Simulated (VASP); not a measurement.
The system is Au.

```
CELL_PARAMETERS angstrom
0.00000 3.08030 3.08030
3.08030 0.00000 3.08030
3.08030 3.08030 0.00000
ATOMIC_POSITIONS crystal
Au 0.00000 0.00000 0.00000
Au 0.25000 0.25000 0.25000
```

This isn't the form of Au at room conditions, which is fcc.

Base run:

```yaml
Program: VASP 6.6.1
Functional: r2SCAN
Potentials_or_basis: VASP PAW PBE potentials, release 64 (Au)
Cutoff: 550 eV
k_mesh: 10 × 10 × 10
Occupations: fermi-dirac, width 0.05 eV
Spin: no spin polarisation
```

Its results: band gap on the k mesh zero (bands 11 and 12 overlap by 0.71 eV); pressure -2.3 GPa.

The run is repeated on the same cell with these changes: functional from r2SCAN to PBEsol; cutoff from 550 eV to 500 eV. What comes out?

Band gap on the k mesh zero (bands 11 and 12 overlap by 0.62 eV); pressure -3.9 GPa.

Caveats: the PAW data sets were made with another functional, which shifts forces and pressure a little; spin-orbit coupling is left out, which moves the levels of the heavy elements; the cell stands under tension (at least some runs).

Wall-clock times with 2 atoms in the input: PBEsol single point, 47 s; r2SCAN single point, 4 min. They ran on one MPI rank of Intel Xeon 8259CL. Launch command: `mpirun -np 1 vasp_std > vasp.out`. Each time covers all that its run computed. The hosts were shared with other jobs, which can slow a run.
